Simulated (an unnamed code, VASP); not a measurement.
## One calculation of InSe, two programs

```
CELL_PARAMETERS angstrom
4.03639 0.00000 0.00000
-2.01820 3.49562 0.00000
0.00000 0.00000 28.66392
ATOMIC_POSITIONS crystal
Se 0.00000 0.00000 0.26127
Se 0.00000 0.00000 0.44857
Se 0.66667 0.33333 0.55144
Se 0.66667 0.33333 0.73868
In 0.66667 0.33333 0.30624
In 0.66667 0.33333 0.40373
In 0.33333 0.66667 0.59622
In 0.33333 0.66667 0.69371
```

Alike in both runs: functional PBE; dispersion D3(BJ); k mesh 9 × 9 × 1; occupations gaussian, width 0.05 eV; no spin polarisation.

The unnamed code relaxed the structure, and its values are those at the end. VASP's run is a single point on that final structure, the one shown.

|  | VASP | unnamed code |
| --- | --- | --- |
| version | VASP 6.6.1 | unnamed code |
| potentials or method | VASP PAW PBE potentials, release 64 (Se, In_d) | scalar-relativistic, plane waves, PAW |
| plane-wave cutoff (eV) | 520 | 420 |
| valence electrons in the cell | 76 | 116 |

```csv
,VASP,unnamed code,unnamed code less VASP
gap on the k mesh at the Fermi level (eV),1.01,1.02,+0.011
least direct gap on the mesh (eV),1.07,1.08,+0.010
rms of the force components (eV/Å),0.008,0.000,-0.0079
```

VASP's potentials hold 76 valence electrons a cell and the unnamed code's 116, so a difference there can come from the potentials and not from the codes.
